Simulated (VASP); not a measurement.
Input of a VASP 6.6.1 run:

The input INCAR:

```
SYSTEM = ScAl4
ALGO = Fast
EDIFF = 1E-6
EDIFFG = -0.04
ENCUT = 600
GGA = PE
IBRION = 2
ISIF = 3
ISMEAR = 0
LASPH = .True.
LCHARG = .False.
LREAL = Auto
LWAVE = .False.
NELM = 60
NSW = 90
PREC = Accurate
SIGMA = 0.1
```

File KPOINTS:

```
k-points
0
Gamma
  3 3 6
  0 0 0
```

Contents of POSCAR:

```
ScAl4
1.0
   10.6592793874      0.0000000000      0.0000000000
   -5.3296396937      9.2312067356      0.0000000000
    0.0000000000      0.0000000000      3.1358453656
Sc Al
3 12
Direct
    0.5000000000      0.0000000000      0.0000000000
    0.0000000000      0.5000000000      0.0000000000
    0.5000000000      0.5000000000      0.0000000000
    0.8604240387      0.1395759613      0.0000000000
    0.8604240387      0.7208480774      0.0000000000
    0.2791519226      0.1395759613      0.0000000000
    0.1395759613      0.8604240387      0.0000000000
    0.1395759613      0.2791519226      0.0000000000
    0.7208480774      0.8604240387      0.0000000000
    0.7481574124      0.2518425876      0.5000000000
    0.7481574124      0.4963148248      0.5000000000
    0.5036851752      0.2518425876      0.5000000000
    0.2518425876      0.7481574124      0.5000000000
    0.2518425876      0.5036851752      0.5000000000
    0.4963148248      0.7481574124      0.5000000000
```

Potentials or basis: VASP PAW PBE potentials, release 64 (Sc_sv, Al).

Command:

```bash
$ cat potpaw_PBE.64/Sc_sv/POTCAR potpaw_PBE.64/Al/POTCAR > POTCAR
$ mpirun -np 1 vasp_std > vasp.out
```

(1) Estimate the relaxed cell.

(2) What does it give for the space group after relaxing (to 0.1 Å)?

(3) Predict the relaxed volume.

Answers

(1) a = 10.704 Å, b = 10.704 Å, c = 3.140 Å, α = 90.00°, β = 90.00°, γ = 120.00°.

(2) P6/mmm (No. 191).

(3) 20.77 Å³/atom.

Cost: the PBE cell relaxation behind this (15 atoms in its input) took 32 min on one MPI rank of Intel Xeon 8259CL. The host was shared with other jobs, which can slow a run.
